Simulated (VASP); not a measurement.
Write the native input for VASP 6.6.1 that does the following.

| Quantity | Value |
| --- | --- |
| Task | single point |
| Functional | PBE |
| Potentials or basis | VASP PAW PBE potentials, release 64 (Li_sv, Nb_sv, O) |
| Cutoff | 520 eV |
| k mesh | 6 × 6 × 6 |
| Occupations | gaussian, width 0.05 eV |
| Spin | no spin polarisation |
| Dipole correction | no |
| Further INCAR settings | ALGO = Normal; EDIFF = 1e-06; NBANDS = 45 |

The structure of LiNbO3 lies in POSCAR:

```
LiNbO3
1.0
    2.5948427099      1.3857731518      4.6721811297
   -2.5948427099      1.3857731518      4.6721811297
    0.0000000000     -2.7715463036      4.6721811297
Li Nb O
2 2 6
Direct
    0.2816289705      0.2816289705      0.2816289705
    0.7816289705      0.7816289705      0.7816289705
    0.0004207091      0.0004207091      0.0004207091
    0.5004207091      0.5004207091      0.5004207091
    0.1105883052      0.3579662670      0.7210657481
    0.7210657481      0.1105883052      0.3579662670
    0.3579662670      0.7210657481      0.1105883052
    0.2210657481      0.8579662670      0.6105883052
    0.8579662670      0.6105883052      0.2210657481
    0.6105883052      0.2210657481      0.8579662670
```

This cell differs from its parent crystal: strain -0.0750 x Voigt [0, 1, 0, 0, 0, 0].

The input as run:

INCAR

```
SYSTEM = LiNbO3
ALGO = Normal ; EDIFF = 1E-6
ENCUT = 520 ; GGA = PE
ISIF = 2 ; ISMEAR = 0
LASPH = .TRUE. ; LCHARG = .FALSE.
LREAL = .FALSE. ; LWAVE = .FALSE.
NBANDS = 45 ; NELM = 80
PREC = Accurate ; SIGMA = 0.05
```

KPOINTS

```
k-points
0
G
  6 6 6
  0 0 0
```

Potentials or basis: VASP PAW PBE potentials, release 64 (Li_sv, Nb_sv, O).

Command:

```console
$ cat potpaw_PBE.64/Li_sv/POTCAR potpaw_PBE.64/Nb_sv/POTCAR potpaw_PBE.64/O/POTCAR > POTCAR
$ mpirun -np 1 vasp_std > vasp.out
```

Results of the run:

```json
{"Largest force": "2.057 eV/Å", "Band gap on the k mesh": "3.78 eV, indirect (least direct gap 3.79 eV)"}
```

Caveat: the cell differs from its parent crystal (strain -0.0750 x Voigt [0, 1, 0, 0, 0, 0]); forces of over 1 eV/Å act on the atoms, so gaps and moduli don't describe the material at rest.

Run time: 8.8 min on 1 thread of Intel Xeon 6975P-C (shared host), peak memory 0.4 GiB.
